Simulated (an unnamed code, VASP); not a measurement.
## Two plane-wave programs on C

INCAR

```
  ALGO = Normal
  EDIFF = 1E-6
  ENCUT = 1300
  GGA_COMPAT = False
  ISIF = 2
  ISMEAR = 0
  LASPH = True
  LCHARG = False
  LREAL = False
  LWAVE = False
  NBANDS = 26
  NELM = 120
  PREC = Accurate
  SIGMA = 0.05
```

The input KPOINTS:

```
k-points
0
Gamma
  6 6 10
```

POSCAR

```
C
1.0
    2.0864042237     -4.3148064104     -0.0555868589
    2.1328044964      4.3373257589     -0.0006158414
   -0.0332103608      0.0157646915      2.5298958807
C
8
Direct
    0.6354407842      0.9727076514     -0.0038000976
    0.3554251501      0.0246308833     -0.0068099812
    0.0253759775      0.3546765299     -0.0047148790
    0.9933709956      0.6535076826      0.0134972671
    0.4070983214      0.2272760887      0.4949586600
    0.5972621173      0.7665663142      0.5144165091
    0.7500710906      0.5872985564      0.4988465264
    0.2359555633      0.4133362935      0.4936059953
```

Input for the unnamed code:

```yaml
crystal:
  lattice:
    - [2.0864042237, -4.3148064104, -0.0555868589]
    - [2.1328044964, 4.3373257589, -0.0006158414]
    - [-0.0332103608, 0.0157646915, 2.5298958807]
  atoms:
    - { symbol: C, position: [0.6354407842, 0.9727076514, -0.0038000976] }
    - { symbol: C, position: [0.3554251501, 0.0246308833, -0.0068099812] }
    - { symbol: C, position: [0.0253759775, 0.3546765299, -0.004714879] }
    - { symbol: C, position: [0.9933709956, 0.6535076826, 0.0134972671] }
    - { symbol: C, position: [0.4070983214, 0.2272760887, 0.49495866] }
    - { symbol: C, position: [0.5972621173, 0.7665663142, 0.5144165091] }
    - { symbol: C, position: [0.7500710906, 0.5872985564, 0.4988465264] }
    - { symbol: C, position: [0.2359555633, 0.4133362935, 0.4936059953] }
basis:
  ecutwfc: 420
kpoints:
  mp_grid: { grid: [6, 6, 10] }
hamiltonian:
  xc: lda
scf:
  occupations: { method: gaussian, width: 0.05 }
output:
  forces: true
  stress: true
  eigenvalues: true
```

Change from the starting cell: all atoms moved at random (sigma 0.03 Å a component), cell strained at random (sigma 0.01).

Alike in both runs: task single point; functional LDA; k mesh 6 × 6 × 10; occupations gaussian, width 0.05 eV; no spin polarisation.

```csv
,VASP,unnamed code
version,VASP 6.6.1,unnamed code
potentials or method,"VASP PAW LDA potentials, release 64 (C_h)","scalar-relativistic, plane waves, PAW"
plane-wave cutoff (eV),1300,420
valence electrons in the cell,32,32
```

|  | VASP | unnamed code | unnamed code less VASP |
| --- | --- | --- | --- |
| gap on the k mesh at the Fermi level (eV) | 2.36 | 2.38 | +0.012 |
| least direct gap on the mesh (eV) | 4.38 | 4.39 | +0.012 |
| pressure (GPa) | -2.0 | -2.9 | -0.84 |
| traceless stress, the component that is largest in VASP (GPa) | -17.95 | -17.87 | +0.081 |
| rms of the force components (eV/Å) | 1.938 | 1.931 | -0.0072 |

LDA's correlation is that of Perdew and Zunger in VASP and of Perdew and Wang (1992) in the unnamed code. Atom by atom the forces differ by 0.011 eV/Å (rms over components).

Time and hardware:

|  | unnamed code | VASP |
| --- | --- | --- |
| wall time | 20 s | not given |
| run on | 2 threads | 1 core |
| processor | Intel Xeon at 2.5 GHz (Skylake/Cascade Lake) | Intel Xeon 6975P-C (Granite Rapids) |
| launch command | `dft run input.yaml --threads 2 --pin off --max-ram 5120MiB --backend cpu --events-out ev --progress --plain --runs-dir out` | `mpirun -np 1 vasp_std > vasp.out` |

Each run was timed once on a shared host, so it is rough. A run may also have computed things that aren't shown. The unnamed code was a development build.
